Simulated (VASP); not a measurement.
# C (C2/m) in VASP: single point with PBE

Aim: the single point of C with PBE.

Everything below comes from runs of VASP 6.6.1. Logs are shortened: lines on timing, memory, paths and dates and some standing lists are left out, and cuts for length are marked.

## 1. The cell of the first run

Symmetry: C2/m, No. 12, monoclinic system. The conventional cell has a = 4.374 Å, b = 2.525 Å, c = 12.564 Å, α = 90.00°, β = 100.02°, γ = 90.00°. Within 2.1 Å of C (site symmetry m) lie 4 C at 1.55 Å. Within 2.1 Å of C (site symmetry m) lie 4 C at 1.55 Å. C (site symmetry m) has 4 C at 1.55 Å within 2.1 Å. Within 2.1 Å of C (site symmetry m) lie 4 C at 1.55 Å. Within 2.1 Å of C (site symmetry m) lie 4 C at 1.55 Å. C (site symmetry m) has 5 C at 1.55 to 2.00 Å within 2.1 Å.

## 2. Single point, PBE (the part above a cut slid along it)

File INCAR:

```
SYSTEM = C
ALGO     = Normal         ! electronic algorithm
EDIFF    = 1E-6           ! SCF threshold, eV
ENCUT    = 520            ! plane-wave cutoff, eV
GGA      = PE             ! functional
ISIF     = 2              ! what is computed and relaxed
ISMEAR   = 0              ! smearing method
ISYM     = 0            
LASPH    = .True.         ! aspherical terms in the spheres
LCHARG   = .False.        ! write CHGCAR
LREAL    = .False.        ! projectors in reciprocal space
LWAVE    = .False.        ! write WAVECAR
NBANDS   = 36             ! bands
NELM     = 60             ! most SCF steps
PREC     = Accurate       ! precision mode
SIGMA    = 0.05           ! smearing width, eV
```

File KPOINTS:

```
k-points
0
Gamma
  10 10 2
  0 0 0
```

File POSCAR:

```
C
1.0
    1.7857375322     -1.7857375322      0.0000000000
    1.7857375322      0.0000000000     -1.7857375322
    8.0358188949      6.2500813627      7.1429501288
C
12
Direct
    0.5312333333      0.6666666667      0.2708666667
   -0.0521000000      0.0000000000      0.1042000000
    0.1145666667      0.3333333333      0.4375333333
    0.2812333333      0.6666666667      0.7708666667
    0.6979000000      1.0000000000      0.6042000000
   -0.1354333333      0.3333333333      0.9375333333
    0.4687333333      0.6666666667      0.3958666667
    0.8854000000      1.0000000000      0.2292000000
    0.0520666667      0.3333333333      0.5625333333
    0.2187333333      0.6666666667      0.8958666667
   -0.3646000000      0.0000000000      0.7292000000
    0.3020666667      0.3333333333      0.0625333333
```

Potentials or basis: VASP PAW PBE potentials, release 64 (C).

Command:

```
> cat potpaw_PBE.64/C/POTCAR > POTCAR
> mpirun -np 1 vasp_std > vasp.out
```

OUTCAR:

```text
SYSTEM = C
   EDIFF = 1E-6
   ENCUT = 520
   GGA = PE
   ISIF = 2
   ISMEAR = 0
   ISYM = 0
   LASPH = .True.
   LREAL = .False.
   NELM = 60
   PREC = Accurate

 ion  position               nearest neighbor table
   1  0.531  0.667  0.271-   7 1.55   8 1.55   8 1.55   8 1.55
   2  0.948  0.000  0.104-   8 1.55  12 1.55  12 1.55  12 1.55
   3  0.115  0.333  0.438-   7 1.55   7 1.55   7 1.55   9 1.55
   4  0.281  0.667  0.771-  10 1.55  11 1.55  11 1.55  11 1.55
   5  0.698  0.000  0.604-  11 1.55   9 1.55   9 1.55   9 1.55
   6  0.865  0.333  0.938-  10 1.55  10 1.55  10 1.55  12 2.00  12 2.00
   7  0.469  0.667  0.396-   3 1.55   3 1.55   3 1.55   1 1.55
   8  0.885  0.000  0.229-   2 1.55   1 1.55   1 1.55   1 1.55
   9  0.052  0.333  0.563-   3 1.55   5 1.55   5 1.55   5 1.55
  10  0.219  0.667  0.896-   6 1.55   6 1.55   6 1.55   4 1.55
  11  0.635  0.000  0.729-   5 1.55   4 1.55   4 1.55   4 1.55
  12  0.302  0.333  0.063-   2 1.55   2 1.55   2 1.55   6 2.00   6 2.00

IMPORTANT INFORMATION: All symmetrisations will be switched off!
NOSYMM: (Re-)initialisation of all symmetry stuff for point group C_1.

----------------------------------------------------------------------------------------

                                     Primitive cell

  volume of cell :      68.3336

  direct lattice vectors                    reciprocal lattice vectors
     1.785737532 -1.785737532  0.000000000     0.163331207 -0.396661503  0.163331207
     1.785737532  0.000000000 -1.785737532     0.186664237  0.186664237 -0.373328473
     8.035818895  6.250081363  7.142950129     0.046666059  0.046666059  0.046666059

  length of vectors
     2.525414237  2.525414237 12.436222855     0.459014721  0.457232133  0.080827985

  position of ions in fractional coordinates (direct lattice)
     0.531233333  0.666666667  0.270866667
     0.947900000  1.000000000  0.104200000
     0.114566667  0.333333333  0.437533333
     0.281233333  0.666666667  0.770866667
     0.697900000  1.000000000  0.604200000
     0.864566667  0.333333333  0.937533333
     0.468733333  0.666666667  0.395866667
     0.885400000  1.000000000  0.229200000
     0.052066667  0.333333333  0.562533333
     0.218733333  0.666666667  0.895866667
     0.635400000  1.000000000  0.729200000
     0.302066667  0.333333333  0.062533333

  ion indices of the primitive-cell ions
   primitive index   ion index
                 1           1
                 2           2
                 3           3
                 4           4
                 5           5
                 6           6
                 7           7
                 8           8
                 9           9
                10          10
                11          11
                12          12

----------------------------------------------------------------------------------------

 KPOINTS: k-points

Automatic generation of k-mesh.
 Grid dimensions read from file:
 generate k-points for:   10   10    2

 Generating k-lattice:

  Cartesian coordinates                     Fractional coordinates (reciprocal lattice)
     0.016333121 -0.039666150  0.016333121     0.100000000  0.000000000  0.000000000
     0.018666424  0.018666424 -0.037332847     0.000000000  0.100000000  0.000000000
     0.023333030  0.023333030  0.023333030     0.000000000  0.000000000  0.500000000

  Length of vectors
     0.045901472  0.045723213  0.040413993

  Shift w.r.t. Gamma in fractional coordinates (k-lattice)
     0.000000000  0.000000000  0.000000000

 -----------------------------------------------------------------------------
|                                                                             |
|           W    W    AA    RRRRR   N    N  II  N    N   GGGG   !!!           |
|           W    W   A  A   R    R  NN   N  II  NN   N  G    G  !!!           |
|           W    W  A    A  R    R  N N  N  II  N N  N  G       !!!           |
|           W WW W  AAAAAA  RRRRR   N  N N  II  N  N N  G  GGG   !            |
|           WW  WW  A    A  R   R   N   NN  II  N   NN  G    G                |
|           W    W  A    A  R    R  N    N  II  N    N   GGGG   !!!           |
|                                                                             |
|     Your reciprocal lattice and k-lattice belong to different lattice       |
|     classes:                                                                |
|                                                                             |
|        The reciprocal lattice is body-centered orthorhombic,                |
|        whereas your k-lattice is base-centered monoclinic.                  |
|                                                                             |
|     Results are often still useful ...                                      |
|                                                                             |
 -----------------------------------------------------------------------------

 WARNING: IBZKPT: internal override: KBLOWUP is changed to .FALSE.
      ... skipping the blow-up phase ...

 Subroutine IBZKPT returns following result:
 ===========================================

 Found    104 irreducible k-points:

 Following reciprocal coordinates:
            Coordinates               Weight
  0.000000  0.000000  0.000000      1.000000
  0.100000  0.000000  0.000000      2.000000
  0.200000  0.000000  0.000000      2.000000
  0.300000  0.000000 -0.000000      2.000000
  0.400000  0.000000 -0.000000      2.000000
  0.500000  0.000000  0.000000      1.000000
[... 16 lines left out ...]
 -0.400000  0.200000  0.000000      2.000000
 -0.300000  0.200000  0.000000      2.000000
 [... further k-points ...]
   k-points           NKPTS =    104   k-points in BZ     NKDIM =    104   number of bands    NBANDS=     36
   number of dos      NEDOS =    301   number of ions     NIONS =     12
   total plane-waves  NPLWV =  38400
   dimension x,y,z NGX =    20 NGY =   20 NGZ =   96
   dimension x,y,z NGXF=    40 NGYF=   40 NGZF=  192
   ions per type =              12
   NGX,Y,Z   is equivalent  to a cutoff of  13.17, 13.17, 12.83 a.u.
   NGXF,Y,Z  is equivalent  to a cutoff of  26.33, 26.33, 25.67 a.u.
 SYSTEM =  C
   PREC   = accura    normal or accurate (medium, high low for compatibility)
   ISTART =      0    job   : 0-new  1-cont  2-samecut
   ICHARG =      2    charge: 1-file 2-atom 10-const
   ISPIN  =      1    spin polarized calculation?
   LNONCOLLINEAR =      F non collinear calculations
   LSORBIT =      F    spin-orbit coupling
   LASPH  =      T    aspherical Exc in radial PAW
   ENCUT  =  520.0 eV  38.22 Ry    6.18 a.u.   4.70  4.70 23.12*2*pi/ulx,y,z
   NELM   =     60;   NELMIN=  2; NELMDL= -5     # of ELM steps
   EDIFF  = 0.1E-05   stopping-criterion for ELM
   LREAL  =      F    real-space projection
   EDIFFG = 0.1E-04   stopping-criterion for IOM
   NSW    =      0    number of steps for IOM
   IBRION =     -1    ionic relax: 0-MD 1-quasi-New 2-CG
   NFREE  =      0    steps in history (QN), initial steepest desc. (CG)
   ISIF   =      2    stress and relaxation
   ISYM   =      0    0-nonsym 1-usesym 2-fastsym
   POTIM  = 0.5000    time-step for ionic-motion
   TEBEG  =    0.0;   TEEND  =   0.0 temperature during run
   PSTRESS=    0.0 pullay stress
   NELECT =      48.0000    total number of electrons
   NUPDOWN=      -1.0000    fix difference up-down
   EMIN   =  10.00;   EMAX   =-10.00  energy-range for DOS
   EFERMI =   0.00;   METHOD = LEGACY
   ISMEAR =     0;   SIGMA  =   0.05  broadening in eV -4-tet -1-fermi 0-gaus
   EFERMI_NEDOS =   21; number of points for ismear=-14 and -15
   IALGO  =     38    algorithm
   IMIX   =      4    mixing-type and parameters
     AMIX     =   0.40;   BMIX     =  1.00
     AMIX_MAG =   1.60;   BMIX_MAG =  1.00
  volume/ion in A,a.u.               =       5.69        38.43
  Fermi-wavevector in a.u.,A,eV,Ry     =   1.455271  2.750063 28.814604  2.117814
  Thomas-Fermi vector in A             =   2.572325
   LORBIT       =      0    0 simple, 1 ext, 2 COOP (PROOUT), +10 PAW based schemes
   GGA     = PE    functional components
   LHFCALC =     F    Hartree Fock is set to
   AEXX    =    0.0000 exact exchange contribution
   IVDW    =     0    specifies the selected vdW correction
   LEPSILON=     F    determine dielectric tensor
   LRPA    =     F    only Hartree local field effects (RPA)
 non-spin polarized calculation
 Gauss-broadening in eV      SIGMA  =   0.05
  energy-cutoff  :      520.00
  volume of cell :       68.33
 maximum number of plane-waves:      1875
   NGX =  9   NGY =  9   NGZ = 47

 number of electron      47.9999995 magnetization

 Free energy of the ion-electron system (eV)
  ---------------------------------------------------
  ext. energy  EPLUGINS =         0.00000000
  ---------------------------------------------------
  free energy    TOTEN  =      -105.11928429 eV

  energy without entropy =     -105.11811114  energy(sigma->0) =     -105.11869771

 E-fermi :  10.1512     XC(G=0): -13.2777

 val. band max:       10.1261322703   @ k =   0.5000   0.3000   0.5000
 cond. band min:      10.1573772998   @ k =   0.5000   0.2000   0.5000
 fundamental gap:      0.0312450295
 Fermi energy:        10.1512399253

 k-point     1 :       0.0000    0.0000    0.0000
  band No.  band energies     occupation
      1     -11.7443      2.00000
      2     -10.9822      2.00000
      3     -10.9696      2.00000
      4      -8.7744      2.00000
      5      -8.6825      2.00000
      6      -6.0187      2.00000
[... 28 lines left out ...]
     35      17.6032      0.00000
     36      17.8505      0.00000
[... 866 lines left out ...]
      6      -2.8385      2.00000
[... 28 lines left out ...]
     35      20.4998      0.00000
     36      20.6137      0.00000

 [... further k-points ...]

------------------------ aborting loop because EDIFF is reached ----------------------------------------

  FORCE on cell =-STRESS in cart. coord.  units (eV):
  Direction    XX          YY          ZZ          XY          YZ          ZX
  --------------------------------------------------------------------------------------
  -------------------------------------------------------------------------------------
  Total       -1.9054726     -1.8976829      7.7154676      2.1647119      4.4871686      4.4738277
  in kB      -44.6765020    -44.4938606    180.9000580     50.7547338    105.2080202    104.8952221
  external PRESSURE =      30.5765651 kB  Pullay stress =       0.0000000 kB

 VOLUME and BASIS-vectors are now :
 -----------------------------------------------------------------------------
  energy-cutoff  :      520.00
  volume of cell :       68.33
      direct lattice vectors                 reciprocal lattice vectors
     1.785737532 -1.785737532  0.000000000     0.163331207 -0.396661503  0.163331207
     1.785737532  0.000000000 -1.785737532     0.186664237  0.186664237 -0.373328473
     8.035818895  6.250081363  7.142950129     0.046666059  0.046666059  0.046666059

 POSITION                                       TOTAL-FORCE (eV/Angst)
 -----------------------------------------------------------------------------------
      4.31577      0.74430      0.74430        -0.070681     -0.069827     -0.022771
      2.53003     -1.04144      0.74430        -0.278112     -0.277771      0.990463
      4.31577      2.53003      2.53003        -0.042405     -0.041562     -0.038632
      7.88725      4.31577      4.31577        -0.147009     -0.146023     -0.601152
      6.10151      2.53003      4.31577        -0.046071     -0.045054     -0.065628
      9.67298      4.31577      6.10151        -1.773271     -1.774311     -2.005628
      5.20864      1.63716      1.63716         0.046029      0.045085      0.065655
      3.42290     -0.14857      1.63716         0.147009      0.145964      0.601202
      5.20864      3.42290      3.42290         0.042449      0.041592      0.038556
      8.78011      5.20864      5.20864         0.278069      0.277802     -0.990436
      6.99438      3.42290      5.20864         0.070679      0.069764      0.022821
      1.63716     -0.14857     -0.14857         1.773314      1.774341      2.005549
 -----------------------------------------------------------------------------------
    total drift:                                0.000033      0.000026      0.000023

  FREE ENERGIE OF THE ION-ELECTRON SYSTEM (eV)
  ---------------------------------------------------
  free  energy   TOTEN  =      -105.1192842941 eV

  energy  without entropy=     -105.1181111355  energy(sigma->0) =     -105.11869771
```

Wall time 2.5 min (1 thread of Intel Xeon Platinum 8559C (Emerald Rapids), shared host); peak memory 0.28 GiB.

What came out:

| Item | Value |
| --- | --- |
| Free energy | -105.1193 eV |
| Pressure | 3.1 GPa |
| Largest force | 3.212 eV/Å |
| Band gap on the k mesh | zero (bands 24 and 25 overlap by 0.18 eV) |

Forces on the atoms (eV/Å):
```
C   -0.071 -0.070 -0.023
C   -0.278 -0.278  0.990
C   -0.042 -0.042 -0.039
C   -0.147 -0.146 -0.601
C   -0.046 -0.045 -0.066
C   -1.773 -1.774 -2.006
C    0.046  0.045  0.066
C    0.147  0.146  0.601
C    0.042  0.042  0.039
C    0.278  0.278 -0.990
C    0.071  0.070  0.023
C    1.773  1.774  2.006
```

Caveat: the cell differs from its parent crystal (the part above a cut slid along it); the stress differs along the axes, from -4 to 18 GPa; forces of over 1 eV/Å act on the atoms, so gaps and moduli don't describe the material at rest.

The gap in the log of VASP goes by the Fermi energy; the results here count the filled bands.